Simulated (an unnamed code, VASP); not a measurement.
# One calculation of BiB26N27, two programs

```xyz
54
Lattice="0.0000 5.4390 5.4390 5.4390 0.0000 5.4390 5.4390 5.4390 0.0000" Properties=species:S:1:pos:R:3 pbc="T T T"
Bi    0.0000    0.0000    0.0000
B     1.8130    1.8130    0.0000
B     3.6260    3.6260    0.0000
B     1.8130    0.0000    1.8130
B     3.6260    1.8130    1.8130
B     5.4390    3.6260    1.8130
B     3.6260    0.0000    3.6260
B     5.4390    1.8130    3.6260
B     7.2520    3.6260    3.6260
B     0.0000    1.8130    1.8130
B     1.8130    3.6260    1.8130
B     3.6260    5.4390    1.8130
B     1.8130    1.8130    3.6260
B     3.6260    3.6260    3.6260
B     5.4390    5.4390    3.6260
B     3.6260    1.8130    5.4390
B     5.4390    3.6260    5.4390
B     7.2520    5.4390    5.4390
B     0.0000    3.6260    3.6260
B     1.8130    5.4390    3.6260
B     3.6260    7.2520    3.6260
B     1.8130    3.6260    5.4390
B     3.6260    5.4390    5.4390
B     5.4390    7.2520    5.4390
B     3.6260    3.6260    7.2520
B     5.4390    5.4390    7.2520
B     7.2520    7.2520    7.2520
N     0.9065    0.9065    0.9065
N     2.7195    2.7195    0.9065
N     4.5325    4.5325    0.9065
N     2.7195    0.9065    2.7195
N     4.5325    2.7195    2.7195
N     6.3455    4.5325    2.7195
N     4.5325    0.9065    4.5325
N     6.3455    2.7195    4.5325
N     8.1585    4.5325    4.5325
N     0.9065    2.7195    2.7195
N     2.7195    4.5325    2.7195
N     4.5325    6.3455    2.7195
N     2.7195    2.7195    4.5325
N     4.5325    4.5325    4.5325
N     6.3455    6.3455    4.5325
N     4.5325    2.7195    6.3455
N     6.3455    4.5325    6.3455
N     8.1585    6.3455    6.3455
N     0.9065    4.5325    4.5325
N     2.7195    6.3455    4.5325
N     4.5325    8.1585    4.5325
N     2.7195    4.5325    6.3455
N     4.5325    6.3455    6.3455
N     6.3455    8.1585    6.3455
N     4.5325    4.5325    8.1585
N     6.3455    6.3455    8.1585
N     8.1585    8.1585    8.1585
```

Alike in both runs: task relaxation of the atoms; functional PBE; k mesh 3 × 3 × 3; occupations fermi-dirac, width 0.01 eV; no spin polarisation.

|  | VASP | unnamed code |
| --- | --- | --- |
| version | VASP 6.6.1 | unnamed code |
| potentials or method | VASP PAW PBE potentials, release 64 (Bi_d, B, N) | plane-wave PAW, scalar-relativistic |
| plane-wave cutoff (eV) | 520 | 420 |
| valence electrons in the cell | 228 | 228 |

The unnamed code gave:

```
gap on the k mesh at the Fermi level, each at its own relaxed structure (eV) : 0.45
```

Question: What did VASP give for the same quantities?

Answer: gap on the k mesh at the Fermi level, each at its own relaxed structure (eV): 0.43.

The unnamed code's warnings: stress scf threshold loose.

Spin-orbit coupling is off throughout.

Time and hardware:

|  | VASP | unnamed code |
| --- | --- | --- |
| wall time | not given | 84 s |
| run on | 1 MPI rank | 1 thread |
| processor | AMD EPYC 7R13 (Zen 3) | Intel Xeon 6975P-C (Granite Rapids) |
| GPUs | 1 NVIDIA H100 GPU | none |
| launch command | `mpirun -np 1 vasp_std > vasp.out` | `dft run input.yaml --threads 1 --pin off --max-ram 3072MiB --backend cpu --events-out ev --progress --plain --runs-dir out` |

Each run was timed once on a host shared with other jobs, which can slow it. The unnamed code's time covers its whole relaxation, of 6 steps. The unnamed code was a development build.
